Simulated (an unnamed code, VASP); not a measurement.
# Two plane-wave programs on SnO

```
CELL_PARAMETERS angstrom
-0.05036 2.53697 2.53697
2.53697 -0.05036 2.53697
2.48661 2.48661 0.00000
ATOMIC_POSITIONS crystal
Sn 0.00000 0.00000 0.00000
O 0.50000 0.50000 0.50000
```

Change from the starting cell: shear_xy strain -4.0%.

Alike in both runs: task single point; functional HSE06; k mesh 6 × 6 × 6; no spin polarisation.

```csv
,VASP,unnamed code
version,VASP 6.6.1,unnamed code
potentials or method,"VASP PAW PBE potentials, release 64 (Sn_d, O)","plane waves, PAW"
plane-wave cutoff (eV),520,420
occupations,"gaussian, width 0.01 eV",fixed
valence electrons in the cell,20,20
```

VASP gave:

| Item | Value |
| --- | --- |
| gap on the k mesh at the Fermi level (eV) | 1.16 |
| pressure (GPa) | -0.2 |
| traceless stress, the component that is largest in VASP (GPa) | 0.79 |

Problem. What did the unnamed code give for the same quantities?

Solution. gap on the k mesh at the Fermi level (eV): 1.16; pressure (GPa): -0.3; traceless stress, the component that is largest in VASP (GPa): 0.80.

The unnamed code's warnings: stress exchange threshold loose, stress scf threshold loose.
